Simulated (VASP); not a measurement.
Crystal: TaCl3F.

```
CELL_PARAMETERS angstrom
4.52601 0.00000 0.00000
0.00000 4.52601 0.00000
0.00000 0.00000 4.52601
ATOMIC_POSITIONS crystal
Ta 0.50000 0.50000 0.50000
Cl 0.50000 0.50000 0.00000
Cl 0.00000 0.50000 0.50000
Cl 0.50000 0.00000 0.50000
F 0.00000 0.00000 0.00000
```

The cell was built from a structure type or drawn by symmetry, and may not be a known phase.

| Quantity | Value |
| --- | --- |
| Program | VASP 6.6.1 |
| Task | relaxation of cell and atoms |
| Functional | PBE |
| Potentials or basis | VASP PAW PBE potentials, release 64 (Ta_pv, Cl, F) |
| Cutoff | 600 eV |
| k mesh | 3 × 3 × 3 |
| Occupations | gaussian, width 0.15 eV |
| Spin | no spin polarisation |

At the start: pressure 15.5 GPa; volume 18.54 Å³/atom.

**Question.** Where does the relaxation end?

**Answer.** Over 3 steps the energy falls by 119.9 meV/atom and the volume is 21.43 Å³/atom (+15.6 %); space group Pm-3m (No. 221, to 0.1 Å) before and after.

The path:
```csv
step,energy change (eV),largest force (eV/Å),pressure (GPa),volume (Å³)
1,0.0000,0.0000,15.49,92.71
2,-0.3553,0.0000,-6.01,118.90
3,-0.5993,0.0000,0.00,107.14
```

Final structure:
```yaml
crystal:
  lattice:
    - [4.74957, 0.00000, 0.00000]
    - [0.00000, 4.74957, 0.00000]
    - [0.00000, 0.00000, 4.74957]
  atoms:
    - { symbol: Ta, position: [0.50000, 0.50000, 0.50000] }
    - { symbol: Cl, position: [0.50000, 0.50000, 0.00000] }
    - { symbol: Cl, position: [0.00000, 0.50000, 0.50000] }
    - { symbol: Cl, position: [0.50000, 0.00000, 0.50000] }
    - { symbol: F, position: [0.00000, 0.00000, 0.00000] }
```

Caveat: the k points lie up to 0.44 Å⁻¹ apart in the final cell, too coarse for converged energies and pressures of a metal; the volume moved by over 15 % at a fixed basis, so the end points are rough; an odd number of electrons without spin polarisation forces a metal; a magnetic or distorted state may lie lower.

Run time: the PBE cell relaxation behind this (5 atoms in its input) took 40 s (wall time) on one MPI rank of AMD EPYC 9R45 (Zen 5). The command was `mpirun -np 1 vasp_std > vasp.out`. The host was shared, so the time is rough.
